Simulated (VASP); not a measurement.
# Al5Co3Ni2 in VASP: a series of runs

The runs below take Al5Co3Ni2 through single point, relaxation of cell and atoms, with PBE.

All numbers are computed with VASP 6.6.1; they aren't measurements. Logs are shortened: lines on timing, memory, paths and dates and some standing lists are left out, and cuts for length are marked.

### 1 The cell of the first run

Symmetry: P4/mmm, No. 123, tetragonal system. The conventional cell has a = 2.846 Å, b = 2.846 Å, c = 14.583 Å, α = 90.00°, β = 90.00°, γ = 90.00°. Al (site symmetry 4/mmm) has 8 Ni at 2.51 Å and 6 Al at 2.85 to 2.98 Å within 3.3 Å. Al (site symmetry 4mm) has 4 Co at 2.48 Å and 4 Ni at 2.49 Å and 6 Al at 2.85 to 2.98 Å within 3.3 Å. Within 3.3 Å of Al (site symmetry 4mm) lie 8 Co at 2.47 Å and 6 Al at 2.85 to 2.88 Å. Co (site symmetry 4mm) has 8 Al at 2.47 to 2.48 Å and 5 Co at 2.85 to 2.87 Å and 1 Ni at 2.92 Å within 3.3 Å. Co (site symmetry 4/mmm) has 8 Al at 2.47 Å and 6 Co at 2.85 to 2.87 Å within 3.3 Å. Within 3.3 Å of Ni (site symmetry 4mm) lie 8 Al at 2.49 to 2.51 Å and 5 Ni at 2.85 to 3.00 Å and 1 Co at 2.92 Å.

### 2 Single point, PBE

INCAR reads:

```
SYSTEM = Al5Co3Ni2
  PREC = Accurate
  ENCUT = 520
  EDIFF = 1E-6
  ISMEAR = 0
  SIGMA = 0.2
  LREAL = .FALSE.
  LASPH = .TRUE.
  NELM = 60
  ALGO = Fast
  ISIF = 2
  LWAVE = .FALSE.
  LCHARG = .TRUE.
  GGA = PE
  LELF = .TRUE.
  LVHAR = .TRUE.
  NBANDS = 42
```

KPOINTS reads:

```
regular mesh
0
G
  8 8 2
  0 0 0
```

POSCAR reads:

```
Al5Co3Ni2
1.0
    2.8455945577      0.0000000000      0.0000000000
    0.0000000000      2.8455945577      0.0000000000
    0.0000000000      0.0000000000     14.5829801439
Al Co Ni
5 3 2
Direct
    0.5000000000      0.5000000000      0.0000000000
    0.5000000000      0.5000000000      0.2040219354
    0.5000000000      0.5000000000      0.4014458161
    0.5000000000      0.5000000000      0.5985541839
    0.5000000000      0.5000000000      0.7959780646
    0.0000000000      0.0000000000      0.3030737440
    0.0000000000      0.0000000000      0.6969262560
    0.0000000000      0.0000000000      0.5000000000
    0.0000000000      0.0000000000      0.8970301483
    0.0000000000      0.0000000000      0.1029698517
```

Potentials or basis: VASP PAW PBE potentials, release 64 (Al, Co, Ni).

Launch:

```console
cat potpaw_PBE.64/Al/POTCAR potpaw_PBE.64/Co/POTCAR potpaw_PBE.64/Ni/POTCAR > POTCAR
mpirun -np 1 vasp_std > vasp.out
```

OUTCAR:

```text
SYSTEM = Al5Co3Ni2
   PREC = Accurate
   ENCUT = 520
   EDIFF = 1E-6
   ISMEAR = 0
   LREAL = .FALSE.
   LASPH = .TRUE.
   NELM = 60
   ISIF = 2
   GGA = PE

 ion  position               nearest neighbor table
   1  0.500  0.500  0.000-   9 2.51  10 2.51   9 2.51  10 2.51   9 2.51  10 2.51   9 2.51  10 2.51
                             2 2.98   5 2.98
   2  0.500  0.500  0.204-   6 2.48   6 2.48   6 2.48   6 2.48  10 2.49  10 2.49  10 2.49  10 2.49
                             3 2.88   1 2.98
   3  0.500  0.500  0.401-   6 2.47   6 2.47   6 2.47   6 2.47   8 2.47   8 2.47   8 2.47   8 2.47
                             4 2.87   2 2.88
   4  0.500  0.500  0.599-   7 2.47   7 2.47   7 2.47   7 2.47   8 2.47   8 2.47   8 2.47   8 2.47
                             3 2.87   5 2.88
   5  0.500  0.500  0.796-   7 2.48   7 2.48   7 2.48   7 2.48   9 2.49   9 2.49   9 2.49   9 2.49
                             4 2.88   1 2.98
   6  0.000  0.000  0.303-   3 2.47   3 2.47   3 2.47   3 2.47   2 2.48   2 2.48   2 2.48   2 2.48
                             8 2.87  10 2.92
   7  0.000  0.000  0.697-   4 2.47   4 2.47   4 2.47   4 2.47   5 2.48   5 2.48   5 2.48   5 2.48
                             8 2.87   9 2.92
   8  0.000  0.000  0.500-   3 2.47   4 2.47   3 2.47   4 2.47   3 2.47   4 2.47   3 2.47   4 2.47
                             6 2.87   7 2.87
   9  0.000  0.000  0.897-   5 2.49   5 2.49   5 2.49   5 2.49   1 2.51   1 2.51   1 2.51   1 2.51
                             7 2.92  10 3.00
  10  0.000  0.000  0.103-   2 2.49   2 2.49   2 2.49   2 2.49   1 2.51   1 2.51   1 2.51   1 2.51
                             6 2.92   9 3.00

  LATTYP: Found a simple tetragonal cell.
 ALAT       =     2.8455945577
 C/A-ratio  =     5.1247568296

  Lattice vectors:

 A1 = (   2.8455945577,   0.0000000000,   0.0000000000)
 A2 = (   0.0000000000,   2.8455945577,   0.0000000000)
 A3 = (   0.0000000000,   0.0000000000,  14.5829801439)

Analysis of symmetry for initial positions (statically):
=====================================================================
 Subroutine PRICEL returns:
 Original cell was already a primitive cell.

 Routine SETGRP: Setting up the symmetry group for a
 simple tetragonal supercell.

 Subroutine GETGRP returns: Found 16 space group operations
 (whereof 16 operations were pure point group operations)
 out of a pool of 16 trial point group operations.

The static configuration has the point symmetry D_4h.

Analysis of symmetry for dynamics (positions and initial velocities):
=====================================================================
 Subroutine PRICEL returns:
[... 138 lines left out ...]
   EMIN   =  10.00;   EMAX   =-10.00  energy-range for DOS
   EFERMI =   0.00;   METHOD = LEGACY
   ISMEAR =     0;   SIGMA  =   0.20  broadening in eV -4-tet -1-fermi 0-gaus
   EFERMI_NEDOS =   21; number of points for ismear=-14 and -15
   IALGO  =     68    algorithm
   IMIX   =      4    mixing-type and parameters
     AMIX     =   0.40;   BMIX     =  1.00
     AMIX_MAG =   1.60;   BMIX_MAG =  1.00
  volume/ion in A,a.u.               =      11.81        79.69
  Fermi-wavevector in a.u.,A,eV,Ry     =   1.320711  2.495783 23.732354  1.744279
  Thomas-Fermi vector in A             =   2.450518
   LORBIT       =      0    0 simple, 1 ext, 2 COOP (PROOUT), +10 PAW based schemes
   GGA     = PE    functional components
   LHFCALC =     F    Hartree Fock is set to
   AEXX    =    0.0000 exact exchange contribution
   IVDW    =     0    specifies the selected vdW correction
   LEPSILON=     F    determine dielectric tensor
   LRPA    =     F    only Hartree local field effects (RPA)
 non-spin polarized calculation
 RMM-DIIS sequential band-by-band and
 Gauss-broadening in eV      SIGMA  =   0.20
  energy-cutoff  :      520.00
  volume of cell :      118.08
 maximum number of plane-waves:      3216
 NGX is ok and might be reduce to    24
   NGX = 11   NGY = 11   NGZ = 55

 number of electron      61.9999989 magnetization

 Free energy of the ion-electron system (eV)
  ---------------------------------------------------
  ext. energy  EPLUGINS =         0.00000000
  ---------------------------------------------------
  free energy    TOTEN  =       -57.02142445 eV

  energy without entropy =      -56.91216792  energy(sigma->0) =      -56.96679619

 E-fermi :  10.2179     XC(G=0): -12.1433

 val. band max:       10.2109102322   @ k =   0.5000   0.3750   0.5000
 cond. band min:      10.2210386996   @ k =   0.5000   0.3750   0.0000
 fundamental gap:      0.0101284674
 Fermi energy:        10.2178746708

 k-point     1 :       0.0000    0.0000    0.0000
  band No.  band energies     occupation
      1      -0.7947      2.00000
      2      -0.0802      2.00000
      3      -0.0746      2.00000
      4       1.9654      2.00000
      5       1.9785      2.00000
      6       4.9113      2.00000
[... 1069 lines left out ...]
     41      14.8187      0.00000
     42      17.3677      0.00000

 [... further k-points ...]

------------------------ aborting loop because EDIFF is reached ----------------------------------------

  FORCE on cell =-STRESS in cart. coord.  units (eV):
  Direction    XX          YY          ZZ          XY          YZ          ZX
  --------------------------------------------------------------------------------------
  -------------------------------------------------------------------------------------
  Total        0.1267628      0.1267628      0.0878303      0.0000000      0.0000000     -0.0000000
  in kB        1.7199275      1.7199275      1.1916880      0.0000000      0.0000000     -0.0000000
  external PRESSURE =       1.5438476 kB  Pullay stress =       0.0000000 kB

 VOLUME and BASIS-vectors are now :
 -----------------------------------------------------------------------------
  energy-cutoff  :      520.00
  volume of cell :      118.08
      direct lattice vectors                 reciprocal lattice vectors
     2.845594558  0.000000000  0.000000000     0.351420408  0.000000000  0.000000000
     0.000000000  2.845594558  0.000000000     0.000000000  0.351420408  0.000000000
     0.000000000  0.000000000 14.582980144     0.000000000  0.000000000  0.068573089

 POSITION                                       TOTAL-FORCE (eV/Angst)
 -----------------------------------------------------------------------------------
      1.42280      1.42280      0.00000        -0.000000     -0.000000      0.000000
      1.42280      1.42280      2.97525        -0.000000     -0.000000      0.006759
      1.42280      1.42280      5.85428         0.000000      0.000000     -0.013026
      1.42280      1.42280      8.72870        -0.000000      0.000000      0.013026
      1.42280      1.42280     11.60773        -0.000000      0.000000     -0.006759
      0.00000      0.00000      4.41972        -0.000000     -0.000000      0.007351
      0.00000      0.00000     10.16326        -0.000000     -0.000000     -0.007351
      0.00000      0.00000      7.29149        -0.000000     -0.000000      0.000000
      0.00000      0.00000     13.08137        -0.000000     -0.000000      0.001773
      0.00000      0.00000      1.50161        -0.000000     -0.000000     -0.001773
 -----------------------------------------------------------------------------------
    total drift:                               -0.000000      0.000000      0.000000

  FREE ENERGIE OF THE ION-ELECTRON SYSTEM (eV)
  ---------------------------------------------------
  free  energy   TOTEN  =       -57.0214244546 eV

  energy  without entropy=      -56.9121679220  energy(sigma->0) =      -56.96679619
```

OSZICAR:

```text
N       E                     dE             d eps       ncg     rms          rms(c)
DAV:   1     0.403266252568E+03    0.40327E+03   -0.25782E+04  2520   0.166E+03
DAV:   2    -0.323793654813E+02   -0.43565E+03   -0.41576E+03  2520   0.355E+02
DAV:   3    -0.639675210539E+02   -0.31588E+02   -0.29109E+02  2770   0.119E+02
[... 11 lines left out ...]
RMM:  15    -0.570213794118E+02    0.10208E-03   -0.17360E-03  3060   0.260E-01    0.680E-02
RMM:  16    -0.570214164643E+02   -0.37053E-04   -0.61739E-04  3445   0.115E-01    0.432E-02
RMM:  17    -0.570214205725E+02   -0.41083E-05   -0.90207E-05  3318   0.486E-02    0.226E-02
RMM:  18    -0.570214241303E+02   -0.35578E-05   -0.22713E-05  3143   0.245E-02    0.102E-02
RMM:  19    -0.570214244546E+02   -0.32427E-06   -0.47155E-06  2139   0.123E-02
   1 F= -.57021424E+02 E0= -.56966796E+02  d E =-.109257E+00
```

It took 6.3 min on 1 thread of AMD EPYC 7R13, shared host; peak memory 0.29 GiB.

Results:

```
Free energy            : -57.0214 eV
Pressure               : 0.2 GPa
Largest force          : 0.013 eV/Å
Band gap on the k mesh : zero (bands 31 and 32 overlap by 1.10 eV)
```

Forces on the atoms (eV/Å):
```
Al   0.000  0.000  0.000
Al   0.000  0.000  0.007
Al   0.000  0.000 -0.013
Al   0.000  0.000  0.013
Al   0.000  0.000 -0.007
Co   0.000  0.000  0.007
Co   0.000  0.000 -0.007
Co   0.000  0.000  0.000
Ni   0.000  0.000  0.002
Ni   0.000  0.000 -0.002
```

Caveat: the run has no spin polarisation.

### 3 Single point, PBE

INCAR reads:

```
SYSTEM = Al5Co3Ni2
PREC     = Accurate       ! precision mode
ENCUT    = 520            ! plane-wave cutoff, eV
EDIFF    = 1E-7           ! SCF threshold, eV
ISMEAR   = 0              ! smearing method
SIGMA    = 0.2            ! smearing width, eV
LREAL    = .False.        ! projectors in reciprocal space
LASPH    = .True.         ! aspherical terms in the spheres
NELM     = 60             ! most SCF steps
ALGO     = Fast           ! electronic algorithm
ISIF     = 2              ! what is computed and relaxed
LWAVE    = .False.        ! write WAVECAR
LCHARG   = .False.        ! write CHGCAR
GGA      = PE             ! functional
NBANDS   = 42             ! bands
```

KPOINTS reads:

```
regular mesh
0
Gamma
  8 8 2
  0 0 0
```

POSCAR reads:

```
Al5Co3Ni2
1.0
    2.8461629798      0.0001202360      0.0000788395
    0.0001191371      2.8463478747     -0.0000792908
    0.0003873856     -0.0003671589     14.5902819810
Al Co Ni
5 3 2
Direct
    0.5000491417      0.4999817388     -0.0000012083
    0.5000167614      0.5000298089      0.2041009117
    0.4999740478      0.5000208060      0.4014275998
    0.4999642742      0.4999859980      0.5985734927
    0.4999940113      0.4999724779      0.7958975727
    0.0000002099      0.0000312956      0.3031485097
   -0.0000228878     -0.0000216441      0.6968510513
   -0.0000375254      0.0000154059      0.5000027701
    0.0000246072     -0.0000267669      0.8969417529
    0.0000373598      0.0000108800      0.1030575475
```

Potentials or basis: VASP PAW PBE potentials, release 64 (Al, Co, Ni).

Launch:

```console
cat potpaw_PBE.64/Al/POTCAR potpaw_PBE.64/Co/POTCAR potpaw_PBE.64/Ni/POTCAR > POTCAR
mpirun -np 1 vasp_std > vasp.out
```

Wall time 15 min (1 thread of AMD EPYC 7R13, shared host); peak memory 0.42 GiB.

It converged, with:

```yaml
Free_energy: -57.0215 eV
Pressure: 0.0 GPa
Largest_force: 0.006 eV/Å
Band_gap_on_the_k_mesh: zero (bands 31 and 32 overlap by 1.10 eV)
```

Forces on the atoms (eV/Å):
```
Al   0.000  0.000  0.000
Al   0.000  0.000  0.004
Al   0.000  0.000 -0.003
Al   0.000  0.000  0.003
Al   0.000  0.000 -0.004
Co   0.000  0.000  0.002
Co   0.000  0.000 -0.001
Co   0.000  0.000  0.000
Ni   0.000  0.000  0.006
Ni   0.000  0.000 -0.006
```

Levels at points of the mesh, in eV from the Fermi level:
```
           k point  band 29  band 30  band 31  band 32  band 33  band 34
(0.00, 0.00, 0.00)    -0.71    -0.68    -0.49     0.19     1.83     1.84
(0.50, 0.00, 0.00)    -1.02    -0.76    -0.75    -0.57    -0.04     0.14
(0.00, 0.50, 0.00)    -1.02    -0.76    -0.75    -0.57    -0.04     0.14
(0.50, 0.50, 0.00)    -0.17    -0.15    -0.14     1.60     1.60     1.67
(0.00, 0.00, 0.50)    -0.71    -0.68    -0.47     0.52     0.57     3.62
(0.50, 0.00, 0.50)    -1.00    -0.78    -0.77    -0.56    -0.06     0.16
(0.00, 0.50, 0.50)    -1.00    -0.78    -0.77    -0.56    -0.06     0.16
(0.50, 0.50, 0.50)    -0.14     0.53     0.53     0.58     0.58     1.83
```

Caveat: the run has no spin polarisation. Spin polarisation is off, so any magnetic state and its effect on volume and gap are missing.

### 4 Single point, PBE, collinear spin, ferromagnetic start

INCAR reads:

```
SYSTEM = Al5Co3Ni2
PREC = Accurate
ENCUT = 520
EDIFF = 1E-6
ISMEAR = 0
SIGMA = 0.1
LREAL = .FALSE.
LASPH = .TRUE.
NELM = 150
ALGO = Normal
ISIF = 2
LWAVE = .FALSE.
LCHARG = .FALSE.
ISPIN = 2
MAGMOM = 0 0 0 0 0 3 3 3 2 2
LORBIT = 11
LMAXMIX = 4
GGA = PE
NBANDS = 46
```

KPOINTS reads:

```
Automatic mesh
0
G
  6 6 2
  0 0 0
```

POSCAR reads:

```
Al5Co3Ni2
1.0
    2.8470036245      0.0000000000      0.0000000000
    0.0000000000      2.8470036245      0.0000000000
    0.0000000000      0.0000000000     14.5909127511
Al Co Ni
5 3 2
Direct
    0.5000000000      0.5000000000      0.0000000000
    0.5000000000      0.5000000000      0.2052252545
    0.5000000000      0.5000000000      0.4014003610
    0.5000000000      0.5000000000      0.5985996390
    0.5000000000      0.5000000000      0.7947747455
    0.0000000000      0.0000000000      0.3032844959
    0.0000000000      0.0000000000      0.5000000000
    0.0000000000      0.0000000000      0.6967155041
    0.0000000000      0.0000000000      0.8967927371
    0.0000000000      0.0000000000      0.1032072629
```

Launch:

```console
cat potpaw_PBE.64/Al/POTCAR potpaw_PBE.64/Co/POTCAR potpaw_PBE.64/Ni/POTCAR > POTCAR
mpirun -np 1 vasp_std > vasp.out
```

Run time: 15 min. Hardware: 1 thread of AMD EPYC 7R13, shared host; peak memory 0.36 GiB.

The run converged. Its results:

```
Free energy                                           : -56.9784 eV
Pressure                                              : -0.2 GPa
Largest force                                         : 0.054 eV/Å
Band gap on the k mesh                                : zero (filled and empty bands overlap)
Net moment                                            : 0.00 μB per cell
Valence electrons inside the program's atomic spheres : Al 0.79, 0.81, 0.82 (each value once); Co 8.45, 8.44 (each value once); Ni 9.44
```

Forces in eV/Å, atoms in the order of the input:
```
Al   0.000  0.000  0.000
Al   0.000  0.000 -0.054
Al   0.000  0.000  0.047
Al   0.000  0.000 -0.047
Al   0.000  0.000  0.054
Co   0.000  0.000  0.001
Co   0.000  0.000  0.000
Co   0.000  0.000 -0.001
Ni   0.000  0.000 -0.014
Ni   0.000  0.000  0.014
```

Stress tensor (GPa, compression positive):
```
-0.32  0.00  0.00
 0.00 -0.32  0.00
 0.00  0.00  0.12
```

Levels at points of the mesh, in eV from the Fermi level:
Spin up:
| k point | band 27 | band 28 | band 29 | band 30 | band 31 | band 32 | band 33 | band 34 | band 35 | band 36 |
| --- | --- | --- | --- | --- | --- | --- | --- | --- | --- | --- |
| (0.00, 0.00, 0.00) | -0.93 | -0.78 | -0.75 | -0.71 | -0.59 | 0.15 | 1.76 | 1.78 | 5.18 | 6.00 |
| (0.50, 0.00, 0.00) | -1.49 | -1.31 | -1.06 | -0.86 | -0.80 | -0.68 | -0.07 | 0.10 | 0.20 | 2.11 |
| (0.50, 0.50, 0.00) | -0.49 | -0.49 | -0.20 | -0.19 | -0.17 | 1.53 | 1.53 | 1.60 | 1.60 | 1.71 |
| (0.00, 0.00, 0.50) | -0.94 | -0.78 | -0.75 | -0.71 | -0.57 | 0.46 | 0.53 | 3.54 | 3.96 | 6.22 |
| (0.50, 0.00, 0.50) | -1.49 | -1.33 | -1.05 | -0.88 | -0.80 | -0.67 | -0.10 | 0.12 | 0.20 | 1.84 |
| (0.50, 0.50, 0.50) | -0.20 | -0.19 | -0.17 | 0.44 | 0.44 | 0.53 | 0.53 | 1.71 | 2.10 | 2.15 |
Spin down:
| k point | band 27 | band 28 | band 29 | band 30 | band 31 | band 32 | band 33 | band 34 | band 35 | band 36 |
| --- | --- | --- | --- | --- | --- | --- | --- | --- | --- | --- |
| (0.00, 0.00, 0.00) | -0.93 | -0.78 | -0.75 | -0.71 | -0.59 | 0.14 | 1.76 | 1.78 | 5.18 | 6.00 |
| (0.50, 0.00, 0.00) | -1.49 | -1.31 | -1.06 | -0.86 | -0.80 | -0.68 | -0.07 | 0.10 | 0.20 | 2.11 |
| (0.50, 0.50, 0.00) | -0.49 | -0.49 | -0.20 | -0.19 | -0.17 | 1.53 | 1.53 | 1.60 | 1.60 | 1.71 |
| (0.00, 0.00, 0.50) | -0.94 | -0.78 | -0.75 | -0.71 | -0.57 | 0.46 | 0.53 | 3.54 | 3.96 | 6.22 |
| (0.50, 0.00, 0.50) | -1.49 | -1.33 | -1.05 | -0.88 | -0.81 | -0.67 | -0.10 | 0.12 | 0.20 | 1.84 |
| (0.50, 0.50, 0.50) | -0.20 | -0.19 | -0.17 | 0.44 | 0.44 | 0.53 | 0.53 | 1.71 | 2.10 | 2.15 |

Caveat: the k points lie up to 0.37 Å⁻¹ apart, too coarse for converged energies and pressures of a metal; the moments typed at the start vanished in this run.

(Part 1 of 2 ends here.)
